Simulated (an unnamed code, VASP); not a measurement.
**Cr: VASP beside the unnamed code**

```xyz
4
Lattice="1.9941 -4.3593 0.0000 1.9941 4.3593 0.0000 0.0000 0.0000 2.7742" Properties=species:S:1:pos:R:3 pbc="T T T"
Cr    1.9941    3.2104    0.0002
Cr    1.9941   -1.1489    1.3869
Cr    1.9941   -3.2104    2.7740
Cr    1.9941    1.1489    1.3873
```

Alike in both runs: functional PBE; k mesh 6 × 6 × 4; occupations gaussian, width 0.1 eV; no spin polarisation.

The unnamed code relaxed the structure, and its values are those at the end. VASP's run is a single point on that final structure, the one shown.

```csv
,VASP,unnamed code
version,VASP 6.6.1,unnamed code
potentials or method,"VASP PAW PBE potentials, release 64 (Cr_pv)","scalar-relativistic, plane waves, PAW"
plane-wave cutoff (eV),520,420
valence electrons in the cell,48,56
```

VASP gave:

| Item | Value |
| --- | --- |
| gap on the k mesh at the Fermi level (eV) | none |
| pressure (GPa) | -0.2 |
| rms of the force components (eV/Å) | 0.005 |

Estimate the unnamed code's values.

gap on the k mesh at the Fermi level (eV): none; pressure (GPa): 0.1; rms of the force components (eV/Å): 0.003.

A gap of «none» marks a metal or a gap that the smearing closes. The functional is the same, so the differences come from potentials, cutoffs and numerics. VASP's potentials hold 48 valence electrons a cell and the unnamed code's 56, so a difference there can come from the potentials and not from the codes.

The k mesh is coarse, so the values compare programs but aren't converged.
